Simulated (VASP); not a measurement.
A run of VASP 6.6.1 is set up as follows.

Contents of POSCAR:

```
CoSi
1.0
    4.4380000000      0.0000000000      0.0000000000
    0.0000000000      4.4380000000      0.0000000000
    0.0000000000      0.0000000000      4.4380000000
Co Si
4 4
Direct
    0.1400000000      0.1400000000      0.1400000000
    0.3600000000      0.8600000000      0.6400000000
    0.6400000000      0.3600000000      0.8600000000
    0.8600000000      0.6400000000      0.3600000000
    0.8430000000      0.8430000000      0.8430000000
    0.6570000000      0.1570000000      0.3430000000
    0.3430000000      0.6570000000      0.1570000000
    0.1570000000      0.3430000000      0.6570000000
```

INCAR.step1

```
SYSTEM = CoSi
PREC = Accurate
ENCUT = 600
ISMEAR = 0
SIGMA = 0.1
LREAL = .False.
LASPH = .True.
NELM = 60
GGA = PE
ALGO = Normal
EDIFF = 1E-4
LWAVE = .True.
LCHARG = .False.
```

The input INCAR.step2:

```
SYSTEM = CoSi
PREC = Accurate
ENCUT = 600
EDIFF = 1E-6
ISMEAR = 0
SIGMA = 0.1
LREAL = .False.
LASPH = .True.
NELM = 60
ALGO = Normal
ISIF = 3
LWAVE = .False.
LCHARG = .False.
METAGGA = R2SCAN
LMIXTAU = .True.
IBRION = 2
NSW = 100
EDIFFG = -0.005
ISTART = 1
```

The input KPOINTS:

```
Automatic mesh
0
Gamma
  8 8 8
  0 0 0
```

Potentials or basis: VASP PAW PBE potentials, release 64 (Co, Si).

Launch:

```sh
$ cat potpaw_PBE.64/Co/POTCAR potpaw_PBE.64/Si/POTCAR > POTCAR
$ cp INCAR.step1 INCAR
$ mpirun -np 1 vasp_std > vasp.out
$ cp INCAR.step2 INCAR
$ mpirun -np 1 vasp_std > vasp.out
```

(1) What does it give for the relaxed volume?

(2) What does it give for the space group after relaxing (to 0.1 Å)?

Answers

(1) 10.53 Å³/atom.

(2) P2_13 (No. 198).

Caveat: the PAW data sets were made with another functional, which shifts forces and pressure a little.

Timing: the r2SCAN cell relaxation behind this (8 atoms in its input) needed 39 min of wall time on one MPI rank of virtual AMD Turin. The host was shared, so the time is rough.
